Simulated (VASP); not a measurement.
# BN (zincblende type) (F-43m) in VASP: a series of runs, part 2 of 2

VASP 6.6.1. The steps go on from the part before.

**3. Single point, r2SCAN (4.70 Å³/atom)**

This run uses another cell than the first one, of 4.70 Å³/atom.

The input, POSCAR:

```
BN
1.0
    0.0000000000      1.6754283811      1.6754283811
    1.6754283811      0.0000000000      1.6754283811
    1.6754283811      1.6754283811      0.0000000000
B N
1 1
Direct
    0.0000000000      0.0000000000      0.0000000000
    0.2500000000      0.2500000000      0.2500000000
```

The input, INCAR.step1:

```
SYSTEM = BN
PREC = Accurate
ENCUT = 660
ISMEAR = -1
SIGMA = 0.08
LREAL = .False.
LASPH = .True.
NELM = 120
NBANDS = 11
GGA = PE
ALGO = Normal
EDIFF = 1E-5
LWAVE = .True.
LCHARG = .False.
GGA_COMPAT = .False.
```

The input, INCAR.step2:

```
SYSTEM = BN
PREC = Accurate
ENCUT = 660
EDIFF = 1E-6
ISMEAR = -1
SIGMA = 0.08
LREAL = .False.
LASPH = .True.
NELM = 120
ALGO = Normal
ISIF = 2
LWAVE = .False.
LCHARG = .False.
METAGGA = R2SCAN
LMIXTAU = .True.
NBANDS = 11
ISTART = 1
GGA_COMPAT = .False.
```

The input, KPOINTS:

```
Automatic mesh
0
Gamma
  15 15 15
  0 0 0
```

Potentials or basis: VASP PAW PBE potentials, release 64 (B, N).

Run with:

```bash
$ cat potpaw_PBE.64/B/POTCAR potpaw_PBE.64/N/POTCAR > POTCAR
$ cp INCAR.step1 INCAR
$ mpirun -np 1 vasp_std > vasp.out
$ cp INCAR.step2 INCAR
$ mpirun -np 1 vasp_std > vasp.out
```

Run time: 60 s. Hardware: 1 thread of Intel Xeon 8481C, shared host; peak memory 0.13 GiB.

Results (log left out):

```yaml
Free_energy: -18.3381 eV
Pressure: 132.8 GPa
Band_gap_on_the_k_mesh: 5.29 eV (least direct gap 10.64 eV)
```

Levels at points of the mesh, in eV from the valence-band top:
| k point | band 2 | band 3 | band 4 | band 5 | band 6 | band 7 |
| --- | --- | --- | --- | --- | --- | --- |
| (0.00, 0.00, 0.00) | 0.00 | 0.00 | 0.00 | 10.64 | 10.64 | 10.64 |

Caveat: the cell stands under pressure; the PAW data sets were made with another functional, which shifts forces and pressure a little; an odd mesh through Γ misses points on the zone boundary, where band edges can lie.

**4. Single point, r2SCAN**

This run uses another cell than the first one, of 3.23 Å³/atom.

The input, POSCAR:

```
BN
1.0
    0.0000000000      1.4787114491      1.4787114491
    1.4787114491      0.0000000000      1.4787114491
    1.4787114491      1.4787114491      0.0000000000
B N
1 1
Direct
    0.0000000000      0.0000000000      0.0000000000
    0.2500000000      0.2500000000      0.2500000000
```

The input, INCAR.step1:

```
SYSTEM = BN
PREC = Accurate
ENCUT = 660
ISMEAR = -4
SIGMA = 0.1
LREAL = .FALSE.
LASPH = .TRUE.
NELM = 120
NBANDS = 11
GGA = PE
ALGO = Normal
EDIFF = 1E-5
LWAVE = .TRUE.
LCHARG = .FALSE.
GGA_COMPAT = .FALSE.
```

The input, INCAR.step2:

```
SYSTEM = BN
PREC = Accurate
ENCUT = 660
EDIFF = 1E-6
ISMEAR = -4
SIGMA = 0.1
LREAL = .FALSE.
LASPH = .TRUE.
NELM = 120
ALGO = Normal
ISIF = 2
LWAVE = .FALSE.
LCHARG = .TRUE.
METAGGA = R2SCAN
LMIXTAU = .TRUE.
LELF = .TRUE.
LVHAR = .TRUE.
NBANDS = 11
ISTART = 1
GGA_COMPAT = .FALSE.
```

The input, KPOINTS:

```
Automatic mesh
0
G
  15 15 15
  0 0 0
```

Potentials or basis: VASP PAW PBE potentials, release 64 (B, N).

Run with:

```bash
$ cat potpaw_PBE.64/B/POTCAR potpaw_PBE.64/N/POTCAR > POTCAR
$ cp INCAR.step1 INCAR
$ mpirun -np 1 vasp_std > vasp.out
$ cp INCAR.step2 INCAR
$ mpirun -np 1 vasp_std > vasp.out
```

OUTCAR:

```text
SYSTEM = BN
   PREC = Accurate
   ENCUT = 660
   EDIFF = 1E-6
   ISMEAR = -4
   LREAL = .FALSE.
   LASPH = .TRUE.
   NELM = 120
   ISIF = 2
   METAGGA = R2SCAN
   ISTART = 1

 ion  position               nearest neighbor table
   1  0.000  0.000  0.000-   2 1.28   2 1.28   2 1.28   2 1.28
   2  0.250  0.250  0.250-   1 1.28   1 1.28   1 1.28   1 1.28

  LATTYP: Found a face centered cubic cell.
 ALAT       =     2.9574228982

  Lattice vectors:

[... 516 lines left out ...]
      5      28.6719      0.00000
      6      34.1109      0.00000
      7      34.1787      0.00000
      8      37.8042      0.00000
      9      45.4579      0.00000
     10      54.3621      0.00000
     11      56.3846      0.00000

 [... further k-points ...]
[... 5 lines left out ...]
  --------------------------------------------------------------------------------------
  -------------------------------------------------------------------------------------
  Total       27.3931362     27.3931362     27.3931362      0.0000000      0.0000000      0.0000000
  in kB     6786.9091697   6786.9091697   6786.9091697      0.0000000      0.0000000      0.0000000
  external PRESSURE =    6786.9091697 kB  Pullay stress =       0.0000000 kB

 VOLUME and BASIS-vectors are now :
 -----------------------------------------------------------------------------
  energy-cutoff  :      660.00
  volume of cell :        6.47
      direct lattice vectors                 reciprocal lattice vectors
     0.000000000  1.478711449  1.478711449    -0.338132230  0.338132230  0.338132230
     1.478711449  0.000000000  1.478711449     0.338132230 -0.338132230  0.338132230
     1.478711449  1.478711449  0.000000000     0.338132230  0.338132230 -0.338132230

 POSITION                                       TOTAL-FORCE (eV/Angst)
 -----------------------------------------------------------------------------------
      0.00000      0.00000      0.00000         0.000000      0.000000     -0.000000
      0.73936      0.73936      0.73936        -0.000000     -0.000000      0.000000
 -----------------------------------------------------------------------------------
    total drift:                               -0.000000     -0.000000     -0.000000

  FREE ENERGIE OF THE ION-ELECTRON SYSTEM (eV)
  ---------------------------------------------------
  free  energy   TOTEN  =       -12.0321662675 eV

  energy  without entropy=      -12.0321662675  energy(sigma->0) =      -12.03216627
```

Run time: 45 s. Hardware: 1 thread of Intel Xeon (Emerald Rapids), shared host; peak memory 0.13 GiB.

The run converged, but its numbers aren't listed here, since they failed a check.

Caveat: the cell stands under pressure; the PAW data sets were made with another functional, which shifts forces and pressure a little; an odd mesh through Γ misses points on the zone boundary, where band edges can lie.
